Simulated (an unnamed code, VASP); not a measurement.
## Mn: VASP beside the unnamed code

```
Mn
1.0
     3.07738    0.00000    0.00000
     0.00000    3.07738    0.00000
     0.00000    0.00000    3.16015
Mn
2
Direct
  0.00000 0.00000 0.00000
  0.50000 0.50000 0.50000
```

Alike in both runs: functional r2SCAN; k mesh 12 × 12 × 9; occupations fermi-dirac, width 0.05 eV; collinear spin.

The unnamed code relaxed the structure, and its values are those at the end. VASP's run is a single point on that final structure, the one shown.

```csv
,VASP,unnamed code
version,VASP 6.6.1,unnamed code
potentials or method,"VASP PAW PBE potentials, release 64 (Mn_pv)","plane waves (500 eV) with PAW, scalar-relativistic"
plane-wave cutoff (eV),520,500
valence electrons in the cell,26,30
```

|  | VASP | unnamed code | unnamed code less VASP |
| --- | --- | --- | --- |
| pressure (GPa) | 0.2 | 0.0 | -0.25 |
| net moment per atom (μB) | 0.00 | 0.00 | 0.000 |
| size of the moment on the site where the two differ most (μB) | 3.86 | 3.84 | -0.015 |

VASP's potentials were made for PBE, not for r2SCAN. Site moments also hang on the region over which each program counts them. VASP's potentials hold 26 valence electrons a cell and the unnamed code's 30, so a difference there can come from the potentials and not from the codes.

How long it took:

- unnamed code: 7.1 min of wall time on 1 thread of an Intel Xeon Platinum 8259CL (Skylake/Cascade Lake), started by `dft run input.yaml --threads 1 --pin off --max-ram 3584MiB --backend cpu --events-out ev --progress --plain --runs-dir out`.

Each run was timed once on a host shared with other jobs, which can slow it. The unnamed code's time covers its whole relaxation, of 16 steps. The unnamed code was a development build.
